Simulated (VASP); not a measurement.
# VN2 (I4/mcm) in VASP: electric field gradients with PBE

Aim: the electric field gradients of VN2 with PBE.

All numbers are computed with VASP 6.6.1; they aren't measurements. Logs are shortened: lines on timing, memory, paths and dates and some standing lists are left out, and cuts for length are marked.

## Step 1: The cell of the first run

The structure is tetragonal, space group I4/mcm (No. 140). Conventional cell: a = 4.301 Å, b = 4.301 Å, c = 4.983 Å, α = 90.00°, β = 90.00°, γ = 90.00°. V (site symmetry 422) has 8 N at 2.13 Å and 2 V at 2.49 Å within 2.8 Å. N (site symmetry m2m) has 1 N at 1.40 Å within 1.9 Å.

## Step 2: Electric field gradients, PBE, collinear spin, ferromagnetic start

Contents of INCAR:

```
SYSTEM = VN2
PREC = Accurate
ENCUT = 520
EDIFF = 1E-8
ISMEAR = -1
SIGMA = 0.05
LREAL = .FALSE.
LASPH = .TRUE.
NELM = 150
ALGO = Normal
ISIF = 2
LWAVE = .FALSE.
LCHARG = .FALSE.
ISPIN = 2
MAGMOM = 1.5 1.5 0 0 0 0
LORBIT = 11
LMAXMIX = 4
GGA = PE
LEFG = .TRUE.
NBANDS = 36
KPAR = 2
```

Contents of KPOINTS:

```
Automatic mesh
0
G
  11 11 11
  0 0 0
```

Contents of POSCAR:

```
VN2
1.0
   -2.1507500000      2.1507500000      2.4913500000
    2.1507500000     -2.1507500000      2.4913500000
    2.1507500000      2.1507500000     -2.4913500000
V N
2 4
Direct
    0.2500000000      0.2500000000      0.0000000000
    0.7500000000      0.7500000000      0.0000000000
    0.1151000000      0.6151000000      0.7302000000
    0.6151000000      0.8849000000      0.5000000000
    0.8849000000      0.3849000000      0.2698000000
    0.3849000000      0.1151000000      0.5000000000
```

Potentials or basis: VASP PAW PBE potentials, release 64 (V_sv, N).

Command:

```console
cat potpaw_PBE.64/V_sv/POTCAR potpaw_PBE.64/N/POTCAR > POTCAR
mpirun -np 2 vasp_std > vasp.out
```

OUTCAR:

```text
SYSTEM = VN2
   PREC = Accurate
   ENCUT = 520
   EDIFF = 1E-8
   ISMEAR = -1
   LREAL = .FALSE.
   LASPH = .TRUE.
   NELM = 150
   ISIF = 2
   ISPIN = 2
   LORBIT = 11
   GGA = PE

 ion  position               nearest neighbor table
   1  0.250  0.250  0.000-   5 2.13   3 2.13   4 2.13   6 2.13   6 2.13   3 2.13   4 2.13   5 2.13
                             2 2.49   2 2.49
   2  0.750  0.750  0.000-   5 2.13   3 2.13   4 2.13   6 2.13   4 2.13   6 2.13   3 2.13   5 2.13
                             1 2.49   1 2.49
   3  0.115  0.615  0.730-   5 1.40   1 2.13   1 2.13   2 2.13   2 2.13
   4  0.615  0.885  0.500-   6 1.40   2 2.13   1 2.13   2 2.13   1 2.13
   5  0.885  0.385  0.270-   3 1.40   2 2.13   1 2.13   2 2.13   1 2.13
   6  0.385  0.115  0.500-   4 1.40   1 2.13   2 2.13   1 2.13   2 2.13

  LATTYP: Found a body centered tetragonal cell.
 ALAT       =     4.3015000000
 C/A-ratio  =     1.1583633616

  Lattice vectors:

 A1 = (  -2.1507500000,   2.1507500000,   2.4913500000)
 A2 = (   2.1507500000,  -2.1507500000,   2.4913500000)
 A3 = (   2.1507500000,   2.1507500000,  -2.4913500000)

Analysis of symmetry for initial positions (statically):
=====================================================================
 Subroutine PRICEL returns:
 Original cell was already a primitive cell.

 Routine SETGRP: Setting up the symmetry group for a
 body centered tetragonal supercell.

 Subroutine GETGRP returns: Found 16 space group operations
 (whereof  8 operations were pure point group operations)
 out of a pool of 16 trial point group operations.

The static configuration has the point symmetry C_4h.
 The point group associated with its full space group is D_4h.

Analysis of symmetry for dynamics (positions and initial velocities):
=====================================================================
 Subroutine PRICEL returns:
 Original cell was already a primitive cell.

 Routine SETGRP: Setting up the symmetry group for a
 body centered tetragonal supercell.

 Subroutine GETGRP returns: Found 16 space group operations
 (whereof  8 operations were pure point group operations)
 out of a pool of 16 trial point group operations.

The dynamic configuration has the point symmetry C_4h.
 The point group associated with its full space group is D_4h.

Analysis of structural, dynamic, and magnetic symmetry:
=====================================================================
 Subroutine PRICEL returns:
 Original cell was already a primitive cell.

 Routine SETGRP: Setting up the symmetry group for a
 body centered tetragonal supercell.

 Subroutine GETGRP returns: Found 16 space group operations
 (whereof  8 operations were pure point group operations)
 out of a pool of 16 trial point group operations.

The overall configuration has the point symmetry C_4h.
 The point group associated with its full space group is D_4h.

 Subroutine INISYM returns: Found 16 space group operations
 (whereof  8 operations are pure point group operations),
 and found     1 'primitive' translations

----------------------------------------------------------------------------------------

                                     Primitive cell

  volume of cell :      46.0972

  direct lattice vectors                    reciprocal lattice vectors
    -2.150750000  2.150750000  2.491350000     0.000000000  0.232477043  0.200694403
     2.150750000 -2.150750000  2.491350000     0.232477043  0.000000000  0.200694403
     2.150750000  2.150750000 -2.491350000     0.232477043  0.232477043  0.000000000

  length of vectors
     3.931701406  3.931701406  3.931701406     0.307121830  0.307121830  0.328772187

  position of ions in fractional coordinates (direct lattice)
     0.250000000  0.250000000  0.000000000
     0.750000000  0.750000000  0.000000000
     0.115100000  0.615100000  0.730200000
     0.615100000  0.884900000  0.500000000
     0.884900000  0.384900000  0.269800000
     0.384900000  0.115100000  0.500000000

  ion indices of the primitive-cell ions
[... 108 lines left out ...]
   LEPSILON=     F    determine dielectric tensor
   LRPA    =     F    only Hartree local field effects (RPA)
 spin polarized calculation
  energy-cutoff  :      520.00
  volume of cell :       46.10
 maximum number of plane-waves:      1262
 NGX is ok and might be reduce to    30

 number of electron      46.0000008 magnetization       0.0864638

 number of electron      46.0000009 magnetization      -0.0000196

 Free energy of the ion-electron system (eV)
  ---------------------------------------------------
  ext. energy  EPLUGINS =         0.00000000
  ---------------------------------------------------
  free energy    TOTEN  =       -53.34927095 eV

  energy without entropy =      -53.32670466  energy(sigma->0) =      -53.33798781

 E-fermi :  11.4463     XC(G=0): -13.6654

 val. band max:       11.4458584881   @ k =  -0.3636   0.3636   0.0909
 cond. band min:      11.4470467734   @ k =   0.4545   0.0909   0.0000
 fundamental gap:      0.0011882853
 Fermi energy:        11.4463263078

 spin component 1

 k-point     1 :       0.0000    0.0000    0.0000
  band No.  band energies     occupation
      1     -54.1699      1.00000
      2     -54.0087      1.00000
      3     -28.2535      1.00000
      4     -28.0226      1.00000
      5     -28.0226      1.00000
      6     -28.0127      1.00000
[... 901 lines left out ...]
     34      20.2020      0.00000
     35      21.3648      0.00000

 [... further k-points ...]

 spin component 2

 k-point     1 :       0.0000    0.0000    0.0000
  band No.  band energies     occupation
      1     -54.1699      1.00000
      2     -54.0087      1.00000
      3     -28.2535      1.00000
      4     -28.0227      1.00000
      5     -28.0227      1.00000
      6     -28.0127      1.00000
[... 901 lines left out ...]
     34      20.2020      0.00000
     35      21.3648      0.00000

 [... further k-points ...]

 [bands above 35 left out]

------------------------ aborting loop because EDIFF is reached ----------------------------------------

  FORCE on cell =-STRESS in cart. coord.  units (eV):
  Direction    XX          YY          ZZ          XY          YZ          ZX
  --------------------------------------------------------------------------------------
  -------------------------------------------------------------------------------------
  Total        0.0866161      0.0866161     -0.3160516      0.0000000     -0.0000000      0.0000000
  in kB        3.0104727      3.0104727    -10.9848458      0.0000000     -0.0000000      0.0000000
  external PRESSURE =      -1.6546335 kB  Pullay stress =       0.0000000 kB

 VOLUME and BASIS-vectors are now :
 -----------------------------------------------------------------------------
  energy-cutoff  :      520.00
  volume of cell :       46.10
      direct lattice vectors                 reciprocal lattice vectors
    -2.150750000  2.150750000  2.491350000     0.000000000  0.232477043  0.200694403
     2.150750000 -2.150750000  2.491350000     0.232477043  0.000000000  0.200694403
     2.150750000  2.150750000 -2.491350000     0.232477043  0.232477043  0.000000000

 POSITION                                       TOTAL-FORCE (eV/Angst)
 -----------------------------------------------------------------------------------
      0.00000      0.00000      1.24568         0.000000     -0.000000     -0.000000
      0.00000      0.00000      3.73703         0.000000      0.000000     -0.000000
      2.64585      0.49510      0.00000        -0.261033     -0.261033      0.000000
      1.65565      0.49510      2.49135         0.261033     -0.261033     -0.000000
     -0.49510      1.65565      2.49135         0.261033      0.261033     -0.000000
      0.49510      1.65565      0.00000        -0.261033      0.261033     -0.000000
 -----------------------------------------------------------------------------------
    total drift:                                0.000000      0.000000     -0.000000

  FREE ENERGIE OF THE ION-ELECTRON SYSTEM (eV)
  ---------------------------------------------------
  free  energy   TOTEN  =       -53.3492709507 eV

  energy  without entropy=      -53.3267046608  energy(sigma->0) =      -53.33798781

 Electric field gradients (V/A^2)
---------------------------------------------------------------------
 ion       V_xx      V_yy      V_zz      V_xy      V_xz      V_yz
---------------------------------------------------------------------
   1      23.008    23.008   -46.015     0.002     0.002     0.002
   2      23.008    23.008   -46.015     0.002     0.002     0.002
   3      12.634    12.634   -25.267    48.172    -0.001    -0.001
   4      12.634    12.634   -25.268   -48.173    -0.001    -0.001
   5      12.634    12.634   -25.267    48.172    -0.001    -0.001
   6      12.634    12.634   -25.268   -48.173    -0.001    -0.001
---------------------------------------------------------------------

 Electric field gradients after diagonalization (V/A^2)
 (convention: |V_zz| > |V_xx| > |V_yy|)
----------------------------------------------------------------------
 ion       V_xx      V_yy      V_zz     asymmetry (V_yy - V_xx)/ V_zz
----------------------------------------------------------------------
   1      23.010    23.005   -46.015       0.000
   2      23.010    23.005   -46.015       0.000
   3     -35.538   -25.267    60.806       0.169
   4     -35.540   -25.268    60.807       0.169
   5     -35.538   -25.267    60.806       0.169
   6     -35.540   -25.268    60.807       0.169
----------------------------------------------------------------------

           NMR quadrupolar parameters

 Cq : quadrupolar parameter    Cq=e*Q*V_zz/h
 eta: asymmetry parameters     (V_yy - V_xx)/ V_zz
 Q  : nuclear electric quadrupole moment in mb (millibarn)
----------------------------------------------------------------------
 ion       Cq(MHz)       eta       Q (mb)
----------------------------------------------------------------------
   1      -0.111       0.000       1.000
   2      -0.111       0.000       1.000
   3       0.147       0.169       1.000
   4       0.147       0.169       1.000
   5       0.147       0.169       1.000
   6       0.147       0.169       1.000
----------------------------------------------------------------------

 total charge

# of ion       s       p       d       tot
------------------------------------------
    1        2.249   6.285   3.115  11.649
    2        2.249   6.285   3.115  11.649
    3        1.252   2.496   0.000   3.748
    4        1.252   2.496   0.000   3.748
    5        1.252   2.496   0.000   3.748
    6        1.252   2.496   0.000   3.748
--------------------------------------------------
tot          9.508  22.553   6.230  38.290

 magnetization (x)

# of ion       s       p       d       tot
------------------------------------------
    1       -0.000  -0.000  -0.000  -0.000
    2       -0.000  -0.000  -0.000  -0.000
    3       -0.000   0.000   0.000   0.000
    4       -0.000   0.000   0.000   0.000
    5       -0.000   0.000   0.000   0.000
    6       -0.000   0.000   0.000   0.000
--------------------------------------------------
tot         -0.000   0.000  -0.000  -0.000
```

Run time: 4.5 min. Hardware: 2 MPI ranks of Intel Xeon Platinum 8488C (Sapphire Rapids), shared host; peak memory 0.38 GiB.

Results:

| Item | Value |
| --- | --- |
| Free energy | -53.3493 eV |
| Pressure | -0.2 GPa |
| Largest force | 0.369 eV/Å |
| Band gap on the k mesh | zero (filled and empty bands overlap) |
| Net moment | 0.00 μB per cell |
| Largest electric field gradient by atom | V -46.0; N +60.8 V/Å² |
| Valence electrons inside the program's atomic spheres | V 11.65; N 3.75 |

Forces in eV/Å, atoms in the order of the input:
```
V    0.000  0.000  0.000
V    0.000  0.000  0.000
N   -0.261 -0.261  0.000
N    0.261 -0.261  0.000
N    0.261  0.261  0.000
N   -0.261  0.261  0.000
```

Levels at points of the mesh, in eV from the Fermi level:
Spin up:
| k point | band 19 | band 20 | band 21 | band 22 | band 23 | band 24 | band 25 | band 26 | band 27 | band 28 |
| --- | --- | --- | --- | --- | --- | --- | --- | --- | --- | --- |
| (0.00, 0.00, 0.00) | -3.33 | -2.90 | -2.64 | -2.61 | -2.61 | 0.76 | 0.93 | 0.93 | 1.33 | 1.92 |
Spin down:
| k point | band 19 | band 20 | band 21 | band 22 | band 23 | band 24 | band 25 | band 26 | band 27 | band 28 |
| --- | --- | --- | --- | --- | --- | --- | --- | --- | --- | --- |
| (0.00, 0.00, 0.00) | -3.33 | -2.90 | -2.64 | -2.61 | -2.61 | 0.76 | 0.93 | 0.93 | 1.33 | 1.92 |

Electric field gradients, principal values (V/Å²):
```
atom    least   middle  greatest (by size)
 1 V   23.005   23.010             -46.015
 2 V   23.005   23.010             -46.015
 3 N  -25.267  -35.538              60.806
 4 N  -25.268  -35.540              60.807
 5 N  -25.267  -35.538              60.806
 6 N  -25.268  -35.540              60.807
```

Caveat: the moments typed at the start vanished in this run; without QUAD_EFG the Cq values of the log hold for a quadrupole moment of 1 mb, not for the nuclei. With open d or f shells a metallic result of PBE can be an artefact of self-interaction; +U or a hybrid may open a gap.
